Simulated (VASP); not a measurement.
# GaAs (P1) in VASP: single point with PBE

Aim: the single point of GaAs with PBE.

All numbers are computed with VASP 6.6.1; they aren't measurements. Logs are shortened: lines on timing, memory, paths and dates and some standing lists are left out, and cuts for length are marked.

**1. The cell of the first run**

The typed cell holds 16 atoms: a = 6.657 Å, b = 6.657 Å, c = 6.657 Å, α = 90.00°, β = 90.00°, γ = 90.00°.

**2. Single point, PBE**

INCAR

```
SYSTEM = GaAs
PREC = Accurate
ENCUT = 520
EDIFF = 1E-7
ISMEAR = -1
SIGMA = 0.02
LREAL = Auto
LASPH = .True.
NELM = 100
ALGO = Normal
ISIF = 2
LWAVE = .False.
LCHARG = .False.
GGA = PE
NBANDS = 86
```

KPOINTS

```
Automatic mesh
0
Gamma
  2 2 2
  0 0 0
```

POSCAR

```
GaAs
1.0
    6.6573374308      0.0000000000      0.0000000000
    0.0000000000      6.6573374308      0.0000000000
    0.0000000000      0.0000000000      6.6573374308
Ga As
8 8
Direct
   -0.0165217703      0.0083019677      0.0124908796
    0.0004531842      0.0017457430      0.4926352365
    0.0080191218      0.4894064683      0.0157800323
    0.0084700529      0.4690438231      0.4954979426
    0.4890431098      0.0015868206     -0.0145377940
    0.5115624730      0.0068087280      0.4878292611
    0.4943700142      0.5054510208      0.0073925951
    0.4949104705      0.4976046407      0.5024032558
    0.2599504709      0.2464606935      0.2461039443
    0.2460217793      0.2490259833      0.7522303101
    0.2532775329      0.7684510592      0.2519197829
    0.2553785230      0.7645071401      0.7533615431
    0.7421295753      0.2495110121      0.2542002741
    0.7333700674      0.2566003328      0.7763213227
    0.7477647110      0.7364049143      0.2334592495
    0.7711281054      0.7476984683      0.7328767770
```

Potentials or basis: VASP PAW PBE potentials, release 64 (Ga_d, As).

Command:

```console
$ cat potpaw_PBE.64/Ga_d/POTCAR potpaw_PBE.64/As/POTCAR > POTCAR
$ mpirun -np 1 vasp_std > vasp.out
```

OUTCAR:

```text
SYSTEM = GaAs
   PREC = Accurate
   ENCUT = 520
   EDIFF = 1E-7
   ISMEAR = -1
   LREAL = Auto
   LASPH = .True.
   NELM = 100
   ISIF = 2
   GGA = PE

 ion  position               nearest neighbor table
   1  0.983  0.008  0.012-  13 2.78  15 2.81  14 2.82  11 2.88   9 2.88  16 2.91
   2  0.000  0.002  0.493-  16 2.78  11 2.80  13 2.86   9 2.89  10 2.89  12 2.90
   3  0.008  0.489  0.016-   9 2.79  15 2.79  10 2.85  13 2.86  14 2.88
   4  0.008  0.469  0.495-  10 2.75   9 2.78  13 2.80  16 2.90
   5  0.489  0.002  0.985-  12 2.70  14 2.73  10 2.78   9 2.83  11 2.83
   6  0.512  0.007  0.488-  13 2.72   9 2.82  11 2.82
   7  0.494  0.505  0.007-  15 2.73  14 2.76   9 2.82  11 2.88  13 2.89  12 2.89
   8  0.495  0.498  0.502-   9 2.86  13 2.86  10 2.87  14 2.90  12 2.91  16 2.92
   9  0.260  0.246  0.246-   4 2.78   3 2.79   7 2.82   6 2.82   5 2.83   8 2.86   1 2.88   2 2.89

  10  0.246  0.249  0.752-   4 2.75   5 2.78   3 2.85   8 2.87   2 2.89
  11  0.253  0.768  0.252-   2 2.80   6 2.82   5 2.83   7 2.88   1 2.88
  12  0.255  0.765  0.753-   5 2.70   7 2.89   2 2.90   8 2.91
  13  0.742  0.250  0.254-   6 2.72   1 2.78   4 2.80   8 2.86   2 2.86   3 2.86   7 2.89
  14  0.733  0.257  0.776-   5 2.73   7 2.76   1 2.82   3 2.88   8 2.90
  15  0.748  0.736  0.233-   7 2.73   3 2.79   1 2.81
  16  0.771  0.748  0.733-   2 2.78   4 2.90   1 2.91   8 2.92

  LATTYP: Found a simple cubic cell.
 ALAT       =     6.6573374308

  Lattice vectors:

 A1 = (   6.6573374308,   0.0000000000,   0.0000000000)
 A2 = (   0.0000000000,   6.6573374308,   0.0000000000)
 A3 = (   0.0000000000,   0.0000000000,   6.6573374308)

Analysis of symmetry for initial positions (statically):
=====================================================================
 Subroutine PRICEL returns:
 Original cell was already a primitive cell.

 Routine SETGRP: Setting up the symmetry group for a
 simple cubic supercell.

 Subroutine GETGRP returns: Found  1 space group operations
 (whereof  1 operations were pure point group operations)
 out of a pool of 48 trial point group operations.

The static configuration has the point symmetry C_1 .

Analysis of symmetry for dynamics (positions and initial velocities):
=====================================================================
 Subroutine PRICEL returns:
 Original cell was already a primitive cell.

 Routine SETGRP: Setting up the symmetry group for a
 simple cubic supercell.

 Subroutine GETGRP returns: Found  1 space group operations
 (whereof  1 operations were pure point group operations)
 out of a pool of 48 trial point group operations.

[... 117 lines left out ...]
   ISIF   =      2    stress and relaxation
   ISYM   =      2    0-nonsym 1-usesym 2-fastsym
   POTIM  = 0.5000    time-step for ionic-motion
   TEBEG  =    0.0;   TEEND  =   0.0 temperature during run
   PSTRESS=    0.0 pullay stress
   NELECT =     144.0000    total number of electrons
   NUPDOWN=      -1.0000    fix difference up-down
   EMIN   =  10.00;   EMAX   =-10.00  energy-range for DOS
   EFERMI =   0.00;   METHOD = LEGACY
   ISMEAR =    -1;   SIGMA  =   0.02  broadening in eV -4-tet -1-fermi 0-gaus
   EFERMI_NEDOS =   21; number of points for ismear=-14 and -15
   IALGO  =     38    algorithm
   IMIX   =      4    mixing-type and parameters
     AMIX     =   0.40;   BMIX     =  1.00
     AMIX_MAG =   1.60;   BMIX_MAG =  1.00
  volume/ion in A,a.u.               =      18.44       124.45
  Fermi-wavevector in a.u.,A,eV,Ry     =   1.288927  2.435719 22.603816  1.661334
  Thomas-Fermi vector in A             =   2.420851
   LORBIT       =      0    0 simple, 1 ext, 2 COOP (PROOUT), +10 PAW based schemes
   GGA     = PE    functional components
   LHFCALC =     F    Hartree Fock is set to
   AEXX    =    0.0000 exact exchange contribution
   IVDW    =     0    specifies the selected vdW correction
   LEPSILON=     F    determine dielectric tensor
   LRPA    =     F    only Hartree local field effects (RPA)
 non-spin polarized calculation
  energy-cutoff  :      520.00
  volume of cell :      295.05
 maximum number of plane-waves:      8025
 NGX is ok and might be reduce to    50
   NGX = 25   NGY = 25   NGZ = 25

 number of electron     144.0000007 magnetization

 Free energy of the ion-electron system (eV)
  ---------------------------------------------------
  ext. energy  EPLUGINS =         0.00000000
  ---------------------------------------------------
  free energy    TOTEN  =       -58.35890251 eV

  energy without entropy =      -58.34856641  energy(sigma->0) =      -58.35373446

 E-fermi :   6.2835     XC(G=0): -11.0102

 val. band max:        6.2764861255   @ k =   0.5000   0.0000   0.0000
 cond. band min:       6.3157846527   @ k =   0.0000   0.0000   0.5000
 fundamental gap:      0.0392985272
 Fermi energy:         6.2834562022

 k-point     1 :       0.0000    0.0000    0.0000
  band No.  band energies     occupation
      1      -8.7260      2.00000
      2      -8.7234      2.00000
      3      -8.7228      2.00000
      4      -8.6494      2.00000
      5      -8.6441      2.00000
      6      -8.6435      2.00000
[... 685 lines left out ...]
     83      10.1066      0.00000
     84      10.1394      0.00000
 [bands above 84 left out]

------------------------ aborting loop because EDIFF is reached ----------------------------------------

  FORCE on cell =-STRESS in cart. coord.  units (eV):
  Direction    XX          YY          ZZ          XY          YZ          ZX
  --------------------------------------------------------------------------------------
  -------------------------------------------------------------------------------------
  Total        4.0129037      5.4879914      4.4487162      0.0491145     -0.5211427     -0.1429236
  in kB       21.7905206     29.8004139     24.1570320      0.2666975     -2.8298640     -0.7760915
  external PRESSURE =      25.2493222 kB  Pullay stress =       0.0000000 kB

 VOLUME and BASIS-vectors are now :
 -----------------------------------------------------------------------------
  energy-cutoff  :      520.00
  volume of cell :      295.05
      direct lattice vectors                 reciprocal lattice vectors
     6.657337431  0.000000000  0.000000000     0.150210202  0.000000000  0.000000000
     0.000000000  6.657337431  0.000000000     0.000000000  0.150210202  0.000000000
     0.000000000  0.000000000  6.657337431     0.000000000  0.000000000  0.150210202

 POSITION                                       TOTAL-FORCE (eV/Angst)
 -----------------------------------------------------------------------------------
      6.54735      0.05527      0.08316         0.101972     -0.087294     -0.126233
      0.00302      0.01162      3.27964        -0.020927     -0.028414      0.120069
      0.05339      3.25814      0.10505         0.080381      0.173188     -0.164486
      0.05639      3.12258      3.29870        -0.132332      0.248178      0.075988
      3.25573      0.01056      6.56055         0.144666     -0.060748      0.152010
      3.40564      0.04533      3.24764         0.020449     -0.121605      0.172457
[... 8 lines left out ...]
      4.97812      4.90250      1.55422        -0.163115      0.110853     -0.141656
      5.13366      4.97768      4.87901        -0.043668     -0.014670     -0.003189
 -----------------------------------------------------------------------------------
    total drift:                               -0.009060      0.000113     -0.004073

  FREE ENERGIE OF THE ION-ELECTRON SYSTEM (eV)
  ---------------------------------------------------
  free  energy   TOTEN  =       -58.3589025101 eV

  energy  without entropy=      -58.3485664063  energy(sigma->0) =      -58.35373446
```

OSZICAR:

```text
N       E                     dE             d eps       ncg     rms          rms(c)
DAV:   1     0.159284634929E+04    0.15928E+04   -0.60702E+04  1502   0.258E+03
DAV:   2     0.297276823729E+03   -0.12956E+04   -0.12472E+04  1384   0.742E+02
DAV:   3    -0.252874186989E+02   -0.32256E+03   -0.30159E+03  1688   0.229E+02
DAV:   4    -0.565437315752E+02   -0.31256E+02   -0.29576E+02  1566   0.645E+01
DAV:   5    -0.586518094757E+02   -0.21081E+01   -0.20650E+01  1808   0.178E+01    0.560E+00
DAV:   6    -0.584120153796E+02    0.23979E+00   -0.10060E+00  1724   0.729E+00    0.315E+00
DAV:   7    -0.583626816624E+02    0.49334E-01   -0.27095E-01  1804   0.349E+00    0.814E-01
DAV:   8    -0.583587194821E+02    0.39622E-02   -0.43083E-02  1516   0.241E+00    0.220E-01
DAV:   9    -0.583586276010E+02    0.91881E-04   -0.10869E-02  1826   0.957E-01    0.115E-01
DAV:  10    -0.583588048661E+02   -0.17727E-03   -0.33765E-03  1776   0.816E-01    0.746E-02
DAV:  11    -0.583588412724E+02   -0.36406E-04   -0.65065E-04  1720   0.476E-01    0.360E-02
DAV:  12    -0.583588993089E+02   -0.58036E-04   -0.55280E-04  2064   0.138E-01    0.782E-03
DAV:  13    -0.583589024641E+02   -0.31552E-05   -0.32181E-05  1564   0.572E-02    0.264E-03
DAV:  14    -0.583589028574E+02   -0.39337E-06   -0.69622E-06  1622   0.326E-02    0.156E-03
DAV:  15    -0.583589027248E+02    0.13270E-06   -0.20673E-06  1360   0.168E-02    0.655E-04
DAV:  16    -0.583589025641E+02    0.16061E-06   -0.79528E-07  1218   0.662E-03    0.395E-04
DAV:  17    -0.583589025101E+02    0.54060E-07   -0.10497E-07   786   0.418E-03
   1 F= -.58358903E+02 E0= -.58353734E+02  d E =-.103361E-01
```

Run time: 3.1 min. Hardware: 1 thread of Intel Xeon 6975P-C (Granite Rapids), shared host; peak memory 0.41 GiB.

Results:

* Free energy: -58.3589 eV
* Pressure: 2.5 GPa
* Largest force: 0.356 eV/Å
* Band gap on the k mesh: zero (band 72 reaches 7.47 eV, above the bottom of band 73 at 6.28 eV)

Forces in eV/Å, atoms in the order of the input:
```
Ga   0.102 -0.087 -0.126
Ga  -0.021 -0.028  0.120
Ga   0.080  0.173 -0.164
Ga  -0.132  0.248  0.076
Ga   0.145 -0.061  0.152
Ga   0.020 -0.122  0.172
Ga  -0.049  0.027 -0.093
Ga  -0.007  0.130  0.088
As   0.113  0.130 -0.312
As  -0.093 -0.011  0.002
As  -0.086 -0.142  0.081
As   0.071 -0.164  0.061
As   0.092 -0.156  0.169
As  -0.028 -0.034 -0.081
As  -0.163  0.111 -0.142
As  -0.044 -0.015 -0.003
```

Stress tensor (GPa, compression positive):
```
 2.18  0.03 -0.08
 0.03  2.98 -0.28
-0.08 -0.28  2.42
```

Levels at points of the mesh, in eV from the Fermi level:
| k point | band 70 | band 71 | band 72 | band 73 | band 74 | band 75 |
| --- | --- | --- | --- | --- | --- | --- |
| (0.00, 0.00, 0.00) | -0.68 | -0.61 | 1.19 | 1.21 | 1.23 | 1.24 |
| (0.50, 0.00, 0.00) | -0.53 | -0.11 | -0.10 | -0.01 | 0.04 | 0.55 |
| (0.00, 0.50, 0.00) | -0.62 | -0.18 | -0.14 | 0.04 | 0.11 | 0.44 |
| (0.00, 0.00, 0.50) | -0.58 | -0.17 | -0.13 | 0.03 | 0.08 | 0.46 |
| (0.50, 0.50, 0.00) | -0.98 | -0.91 | -0.84 | 0.42 | 0.54 | 0.60 |
| (0.00, 0.50, 0.50) | -0.99 | -0.94 | -0.90 | 0.30 | 0.46 | 0.61 |
| (0.50, 0.00, 0.50) | -0.97 | -0.96 | -0.87 | 0.33 | 0.48 | 0.55 |
| (0.50, 0.50, 0.50) | -2.74 | -2.66 | -2.59 | 1.37 | 1.42 | 1.46 |

Caveat: the k points lie up to 0.47 Å⁻¹ apart.
